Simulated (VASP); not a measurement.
# Bi3As2 (Pn-3m) in VASP: single point with PBE

Aim: the single point of Bi3As2 with PBE.

All numbers are computed with VASP 6.6.1; they aren't measurements. Logs are shortened: lines on timing, memory, paths and dates and some standing lists are left out, and cuts for length are marked.

## (1) The cell of the first run

The structure is cubic, space group Pn-3m (No. 224). Conventional cell: a = 7.016 Å, b = 7.016 Å, c = 7.016 Å, α = 90.00°, β = 90.00°, γ = 90.00°. Bi (site symmetry -42m) has 4 As at 3.04 Å and 4 Bi at 3.51 Å within 4.0 Å. As (site symmetry -3m) has 6 Bi at 3.04 Å within 4.0 Å.

## (2) Single point, PBE

INCAR reads:

```
SYSTEM = Bi3As2
PREC = Accurate
ENCUT = 500
EDIFF = 1E-6
ISMEAR = 0
SIGMA = 0.1
LREAL = .False.
LASPH = .True.
NELM = 120
ALGO = Normal
ISIF = 2
LWAVE = .False.
LCHARG = .False.
GGA = PE
NBANDS = 66
GGA_COMPAT = .False.
```

KPOINTS reads:

```
regular mesh
0
Gamma
  6 6 6
  0 0 0
```

POSCAR reads:

```
Bi3As2
1.0
    7.0157775691      0.0000000000      0.0000000000
    0.0000000000      7.0157775691      0.0000000000
    0.0000000000      0.0000000000      7.0157775691
Bi As
6 4
Direct
    0.0000000000      0.5000000000      0.5000000000
    0.0000000000      0.5000000000      0.0000000000
    0.5000000000      0.0000000000      0.5000000000
    0.0000000000      0.0000000000      0.5000000000
    0.5000000000      0.0000000000      0.0000000000
    0.5000000000      0.5000000000      0.0000000000
    0.2500000000      0.2500000000      0.2500000000
    0.2500000000      0.7500000000      0.7500000000
    0.7500000000      0.7500000000      0.2500000000
    0.7500000000      0.2500000000      0.7500000000
```

Potentials or basis: VASP PAW PBE potentials, release 64 (Bi_d, As).

Command:

```console
> cat potpaw_PBE.64/Bi_d/POTCAR potpaw_PBE.64/As/POTCAR > POTCAR
> mpirun -np 1 vasp_std > vasp.out
```

OUTCAR:

```text
SYSTEM = Bi3As2
   PREC = Accurate
   ENCUT = 500
   EDIFF = 1E-6
   ISMEAR = 0
   LREAL = .False.
   LASPH = .True.
   NELM = 120
   ISIF = 2
   GGA = PE

 ion  position               nearest neighbor table
   1  0.000  0.500  0.500-   7 3.04   8 3.04   9 3.04  10 3.04   2 3.51   4 3.51   2 3.51   4 3.51

   2  0.000  0.500  0.000-   7 3.04   8 3.04   9 3.04  10 3.04   1 3.51   6 3.51   1 3.51   6 3.51

   3  0.500  0.000  0.500-   7 3.04   8 3.04   9 3.04  10 3.04   4 3.51   5 3.51   5 3.51   4 3.51

   4  0.000  0.000  0.500-   7 3.04   8 3.04   9 3.04  10 3.04   1 3.51   3 3.51   1 3.51   3 3.51

   5  0.500  0.000  0.000-   7 3.04   8 3.04   9 3.04  10 3.04   3 3.51   6 3.51   3 3.51   6 3.51

   6  0.500  0.500  0.000-   7 3.04   8 3.04   9 3.04  10 3.04   2 3.51   5 3.51   5 3.51   2 3.51

   7  0.250  0.250  0.250-   1 3.04   2 3.04   3 3.04   4 3.04   5 3.04   6 3.04
   8  0.250  0.750  0.750-   1 3.04   2 3.04   3 3.04   4 3.04   5 3.04   6 3.04
   9  0.750  0.750  0.250-   1 3.04   2 3.04   3 3.04   4 3.04   5 3.04   6 3.04
  10  0.750  0.250  0.750-   1 3.04   2 3.04   3 3.04   4 3.04   5 3.04   6 3.04

  LATTYP: Found a simple cubic cell.
 ALAT       =     7.0157775691

  Lattice vectors:

 A1 = (   7.0157775691,   0.0000000000,   0.0000000000)
 A2 = (   0.0000000000,   7.0157775691,   0.0000000000)
 A3 = (   0.0000000000,   0.0000000000,   7.0157775691)

Analysis of symmetry for initial positions (statically):
=====================================================================
 Subroutine PRICEL returns:
 Original cell was already a primitive cell.

 Routine SETGRP: Setting up the symmetry group for a
 simple cubic supercell.

 Subroutine GETGRP returns: Found 48 space group operations
 (whereof 24 operations were pure point group operations)
 out of a pool of 48 trial point group operations.

The static configuration has the point symmetry T_d .
 The point group associated with its full space group is O_h .

Analysis of symmetry for dynamics (positions and initial velocities):
=====================================================================
 Subroutine PRICEL returns:
 Original cell was already a primitive cell.

 Routine SETGRP: Setting up the symmetry group for a
 simple cubic supercell.

 Subroutine GETGRP returns: Found 48 space group operations
 (whereof 24 operations were pure point group operations)
 out of a pool of 48 trial point group operations.

The dynamic configuration has the point symmetry T_d .
 The point group associated with its full space group is O_h .

 Subroutine INISYM returns: Found 48 space group operations
 (whereof 24 operations are pure point group operations),
 and found     1 'primitive' translations

----------------------------------------------------------------------------------------

                                     Primitive cell

  volume of cell :     345.3245

  direct lattice vectors                    reciprocal lattice vectors
     7.015777569  0.000000000  0.000000000     0.142535876  0.000000000  0.000000000
     0.000000000  7.015777569  0.000000000     0.000000000  0.142535876  0.000000000
     0.000000000  0.000000000  7.015777569     0.000000000  0.000000000  0.142535876

  length of vectors
     7.015777569  7.015777569  7.015777569     0.142535876  0.142535876  0.142535876

  position of ions in fractional coordinates (direct lattice)
     0.000000000  0.500000000  0.500000000
     0.000000000  0.500000000  0.000000000
     0.500000000  0.000000000  0.500000000
     0.000000000  0.000000000  0.500000000
     0.500000000  0.000000000  0.000000000
     0.500000000  0.500000000  0.000000000
     0.250000000  0.250000000  0.250000000
     0.250000000  0.750000000  0.750000000
     0.750000000  0.750000000  0.250000000
     0.750000000  0.250000000  0.750000000

  ion indices of the primitive-cell ions
   primitive index   ion index
                 1           1
                 2           2
                 3           3
                 4           4
                 5           5
                 6           6
                 7           7
                 8           8
                 9           9
                10          10

----------------------------------------------------------------------------------------

 KPOINTS: regular mesh

Automatic generation of k-mesh.
 Grid dimensions read from file:
 generate k-points for:    6    6    6

 Generating k-lattice:

  Cartesian coordinates                     Fractional coordinates (reciprocal lattice)
     0.023755979  0.000000000  0.000000000     0.166666667  0.000000000  0.000000000
     0.000000000  0.023755979  0.000000000     0.000000000  0.166666667  0.000000000
     0.000000000  0.000000000  0.023755979     0.000000000  0.000000000  0.166666667

  Length of vectors
     0.023755979  0.023755979  0.023755979

  Shift w.r.t. Gamma in fractional coordinates (k-lattice)
     0.000000000  0.000000000  0.000000000

 Subroutine IBZKPT returns following result:
 ===========================================

 Found     20 irreducible k-points:

 Following reciprocal coordinates:
            Coordinates               Weight
  0.000000  0.000000  0.000000      1.000000
  0.166667  0.000000  0.000000      6.000000
  0.333333  0.000000  0.000000      6.000000
  0.500000  0.000000  0.000000      3.000000
  0.166667  0.166667  0.000000     12.000000
  0.333333  0.166667  0.000000     24.000000
[... 12 lines left out ...]
  0.500000  0.500000  0.333333      6.000000
  0.500000  0.500000  0.500000      1.000000
   k-points           NKPTS =     20   k-points in BZ     NKDIM =     20   number of bands    NBANDS=     66
   number of dos      NEDOS =    301   number of ions     NIONS =     10
   total plane-waves  NPLWV = 157464
   dimension x,y,z NGX =    54 NGY =   54 NGZ =   54
   dimension x,y,z NGXF=   108 NGYF=  108 NGZF=  108
   ions per type =               6   4
   NGX,Y,Z   is equivalent  to a cutoff of  12.80, 12.80, 12.80 a.u.
   NGXF,Y,Z  is equivalent  to a cutoff of  25.59, 25.59, 25.59 a.u.
 SYSTEM =  Bi3As2
   PREC   = accura    normal or accurate (medium, high low for compatibility)
   ISTART =      0    job   : 0-new  1-cont  2-samecut
   ICHARG =      2    charge: 1-file 2-atom 10-const
   ISPIN  =      1    spin polarized calculation?
   LNONCOLLINEAR =      F non collinear calculations
   LSORBIT =      F    spin-orbit coupling
   LASPH  =      T    aspherical Exc in radial PAW
   ENCUT  =  500.0 eV  36.75 Ry    6.06 a.u.  12.79 12.79 12.79*2*pi/ulx,y,z
   NELM   =    120;   NELMIN=  2; NELMDL= -5     # of ELM steps
   EDIFF  = 0.1E-05   stopping-criterion for ELM
   LREAL  =      F    real-space projection
   EDIFFG = 0.1E-04   stopping-criterion for IOM
   NSW    =      0    number of steps for IOM
   IBRION =     -1    ionic relax: 0-MD 1-quasi-New 2-CG
   NFREE  =      0    steps in history (QN), initial steepest desc. (CG)
   ISIF   =      2    stress and relaxation
   ISYM   =      2    0-nonsym 1-usesym 2-fastsym
   POTIM  = 0.5000    time-step for ionic-motion
   TEBEG  =    0.0;   TEEND  =   0.0 temperature during run
   PSTRESS=    0.0 pullay stress
   NELECT =     110.0000    total number of electrons
   NUPDOWN=      -1.0000    fix difference up-down
   EMIN   =  10.00;   EMAX   =-10.00  energy-range for DOS
   EFERMI =   0.00;   METHOD = LEGACY
   ISMEAR =     0;   SIGMA  =   0.10  broadening in eV -4-tet -1-fermi 0-gaus
   EFERMI_NEDOS =   21; number of points for ismear=-14 and -15
   IALGO  =     38    algorithm
   IMIX   =      4    mixing-type and parameters
     AMIX     =   0.40;   BMIX     =  1.00
     AMIX_MAG =   1.60;   BMIX_MAG =  1.00
  volume/ion in A,a.u.               =      34.53       233.04
  Fermi-wavevector in a.u.,A,eV,Ry     =   1.118055  2.112818 17.007928  1.250047
  Thomas-Fermi vector in A             =   2.254683
   LORBIT       =      0    0 simple, 1 ext, 2 COOP (PROOUT), +10 PAW based schemes
   GGA     = PE    functional components
   LHFCALC =     F    Hartree Fock is set to
   AEXX    =    0.0000 exact exchange contribution
   IVDW    =     0    specifies the selected vdW correction
   LEPSILON=     F    determine dielectric tensor
   LRPA    =     F    only Hartree local field effects (RPA)
 non-spin polarized calculation
 Gauss-broadening in eV      SIGMA  =   0.10
  energy-cutoff  :      500.00
  volume of cell :      345.32
 maximum number of plane-waves:      8836
 NGX is ok and might be reduce to    54
   NGX = 25   NGY = 25   NGZ = 25

 number of electron     109.9999917 magnetization

 Free energy of the ion-electron system (eV)
  ---------------------------------------------------
  ext. energy  EPLUGINS =         0.00000000
  ---------------------------------------------------
  free energy    TOTEN  =       -39.05086432 eV

  energy without entropy =      -39.02027615  energy(sigma->0) =      -39.03557024

 E-fermi :   4.6875     XC(G=0):  -8.8151

 val. band max:        4.6747119426   @ k =   0.5000   0.3333   0.1667
 cond. band min:       4.7291682357   @ k =   0.3333   0.0000   0.0000
 fundamental gap:      0.0544562930
 Fermi energy:         4.6874915857

 k-point     1 :       0.0000    0.0000    0.0000
  band No.  band energies     occupation
      1     -18.4617      2.00000
      2     -18.4426      2.00000
      3     -18.4426      2.00000
      4     -18.4061      2.00000
      5     -18.4061      2.00000
      6     -18.4034      2.00000
[... 58 lines left out ...]
     65       7.8086      0.00000
     66       7.8526      0.00000

 k-point     2 :       0.1667    0.0000    0.0000
  band No.  band energies     occupation
      1     -18.4576      2.00000
      2     -18.4428      2.00000
      3     -18.4354      2.00000
      4     -18.4063      2.00000
      5     -18.4029      2.00000
      6     -18.4012      2.00000
[... 1231 lines left out ...]
     65       7.5938      0.00000
     66       7.7927      0.00000

 k-point    20 :       0.5000    0.5000    0.5000
  band No.  band energies     occupation
      1     -18.3717      2.00000
      2     -18.3690      2.00000
      3     -18.3690      2.00000
      4     -18.3690      2.00000
      5     -18.3677      2.00000
      6     -18.3677      2.00000
[... 58 lines left out ...]
     65       7.8337      0.00000
     66       7.9304      0.00000

------------------------ aborting loop because EDIFF is reached ----------------------------------------

  FORCE on cell =-STRESS in cart. coord.  units (eV):
  Direction    XX          YY          ZZ          XY          YZ          ZX
  --------------------------------------------------------------------------------------
  -------------------------------------------------------------------------------------
  Total       -0.0030056     -0.0030056     -0.0030056     -0.0000000     -0.0000000     -0.0000000
  in kB       -0.0139451     -0.0139451     -0.0139451     -0.0000000     -0.0000000     -0.0000000
  external PRESSURE =      -0.0139451 kB  Pullay stress =       0.0000000 kB

 VOLUME and BASIS-vectors are now :
 -----------------------------------------------------------------------------
  energy-cutoff  :      500.00
  volume of cell :      345.32
      direct lattice vectors                 reciprocal lattice vectors
     7.015777569  0.000000000  0.000000000     0.142535876  0.000000000  0.000000000
     0.000000000  7.015777569  0.000000000     0.000000000  0.142535876  0.000000000
     0.000000000  0.000000000  7.015777569     0.000000000  0.000000000  0.142535876

 POSITION                                       TOTAL-FORCE (eV/Angst)
 -----------------------------------------------------------------------------------
      0.00000      3.50789      3.50789        -0.000000      0.000000     -0.000000
      0.00000      3.50789      0.00000        -0.000000     -0.000000      0.000000
      3.50789      0.00000      3.50789        -0.000000      0.000000     -0.000000
      0.00000      0.00000      3.50789         0.000000     -0.000000     -0.000000
      3.50789      0.00000      0.00000        -0.000000     -0.000000      0.000000
      3.50789      3.50789      0.00000        -0.000000      0.000000      0.000000
      1.75394      1.75394      1.75394        -0.000000      0.000000      0.000000
      1.75394      5.26183      5.26183         0.000000      0.000000      0.000000
      5.26183      5.26183      1.75394         0.000000     -0.000000      0.000000
      5.26183      1.75394      5.26183         0.000000     -0.000000     -0.000000
 -----------------------------------------------------------------------------------
    total drift:                                0.000000     -0.000000      0.000000

  FREE ENERGIE OF THE ION-ELECTRON SYSTEM (eV)
  ---------------------------------------------------
  free  energy   TOTEN  =       -39.0508643227 eV

  energy  without entropy=      -39.0202761505  energy(sigma->0) =      -39.03557024
```

Wall time 8.1 min (1 thread of Intel Xeon Platinum 8375C at 2.90GHz (Ice Lake), shared host); peak memory 0.58 GiB.

Results:

| Item | Value |
| --- | --- |
| Free energy | -39.0509 eV |
| Pressure | 0.0 GPa |
| Band gap on the k mesh | zero (bands 55 and 56 overlap by 0.78 eV) |

Caveat: spin-orbit coupling is left out, which moves the levels of the heavy elements.

The gap in the log of VASP goes by the Fermi energy; the results here count the filled bands.